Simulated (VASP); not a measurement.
# In2O3: single point with PBE

Crystal: In2O3.

```xyz
10
Lattice="2.7538 1.5899 4.8543 -2.7538 1.5899 4.8543 0.0000 -3.1798 4.8543" Properties=species:S:1:pos:R:3 pbc="T T T"
In    0.0000    0.0000    2.0819
In    0.0000    0.0000    5.1996
In    0.0000    0.0000    9.3634
In    0.0000    0.0000   12.4811
O     1.1202    1.5899    8.4951
O    -0.8168    1.7651    6.0679
O     0.8168   -1.7651    8.4951
O    -1.9370    0.1751    8.4951
O     1.9370   -0.1751    6.0679
O    -1.1202   -1.5899    6.0679
```

```
Program                : VASP 6.6.1
Task                   : single point
Functional             : PBE
Potentials or basis    : VASP PAW PBE potentials, release 64 (In_d, O)
Cutoff                 : 520 eV
k mesh                 : 6 × 6 × 6
Occupations            : fermi-dirac, width 0.02 eV
Spin                   : non-collinear spin, zero start, spin-orbit coupling
Dipole correction      : no
Further INCAR settings : ALGO = Normal; EDIFF = 1e-06; NBANDS = 108
```

```json
{"Pressure": "6.8 GPa", "Largest force": "0.098 eV/Å", "Net moment": "0.00 μB per cell", "Valence electrons inside the program's atomic spheres": "In 11.35; O 5.01"}
```

Forces on the atoms (eV/Å):
```
In   0.000  0.000 -0.098
In   0.000  0.000  0.098
In   0.000  0.000 -0.098
In   0.000  0.000  0.098
O    0.006  0.000  0.000
O    0.003  0.005  0.000
O   -0.003 -0.005  0.000
O   -0.003  0.005  0.000
O    0.003 -0.005  0.000
O   -0.006  0.000  0.000
```

Stress tensor (GPa, compression positive):
```
7.07 0.00 0.00
0.00 7.07 0.00
0.00 0.00 6.30
```

Moments on the atoms (μB; x, y, z):
```
In  0.00 0.00 0.00
In  0.00 0.00 0.00
In  0.00 0.00 0.00
In  0.00 0.00 0.00
O   0.00 0.00 0.00
O   0.00 0.00 0.00
O   0.00 0.00 0.00
O   0.00 0.00 0.00
O   0.00 0.00 0.00
O   0.00 0.00 0.00
```

It took 7.5 min on 4 MPI ranks on Intel(R) Xeon(R) Platinum 8259CL CPU @ 2.50GHz (Skylake/Cascade Lake), on a shared host, peak memory 1.1 GiB a rank.

Caveat: the cell stands under pressure.
